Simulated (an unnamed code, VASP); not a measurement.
# Two plane-wave programs on Pb8CS8O

```
Pb S C O
1.0
     8.49804    0.00000    0.00000
     0.00000    8.49804    0.00000
     0.00000    0.00000   20.71663
Pb S C O
8 8 1 1
Direct
  0.25000 0.25000 0.19308
  0.25000 0.75000 0.19308
  0.75000 0.25000 0.19308
  0.75000 0.75000 0.19308
  0.00000 0.00000 0.32421
  0.00000 0.50000 0.32421
  0.50000 0.00000 0.32421
  0.50000 0.50000 0.32421
  0.00000 0.00000 0.19308
  0.00000 0.50000 0.19308
  0.50000 0.00000 0.19308
  0.50000 0.50000 0.19308
  0.25000 0.25000 0.32310
  0.25000 0.75000 0.32310
  0.75000 0.25000 0.32310
  0.75000 0.75000 0.32310
  0.68293 0.00000 0.42462
  0.81707 0.00000 0.42462
```

Alike in both runs: task single point; functional PBE; k mesh 3 × 3 × 1; occupations gaussian, width 0.05 eV; no spin polarisation.

```csv
,VASP,unnamed code
version,VASP 6.6.1,unnamed code
potentials or method,"VASP PAW PBE potentials, release 64 (Pb_d, S, C, O)","scalar-relativistic, plane waves, PAW"
plane-wave cutoff (eV),520,420
valence electrons in the cell,170,170
```

The unnamed code gave:

```
gap on the k mesh at the Fermi level (eV) : 1.68
least direct gap on the mesh (eV)         : 1.68
rms of the force components (eV/Å)        : 0.305
```

Q: Estimate VASP's values.

A: gap on the k mesh at the Fermi level (eV): 1.68; least direct gap on the mesh (eV): 1.68; rms of the force components (eV/Å): 0.371.

The unnamed code's warnings: xc potential rough in thin density.

Spin-orbit coupling is off throughout. Noted on VASP's run: the standard files for N, O and F lose accuracy on very short bonds.

Cost of the runs:

- unnamed code: 28 s of wall time on 4 threads of an Arm Neoverse V1, started by `dft run input.yaml --threads 4 --pin off --max-ram 12288MiB --backend cpu --events-out ev --progress --plain --runs-dir out`.

Each run was timed once on a host shared with other jobs, which can slow it. A run may also have computed things that aren't shown. The unnamed code was a development build. These times show the scale of the cost.
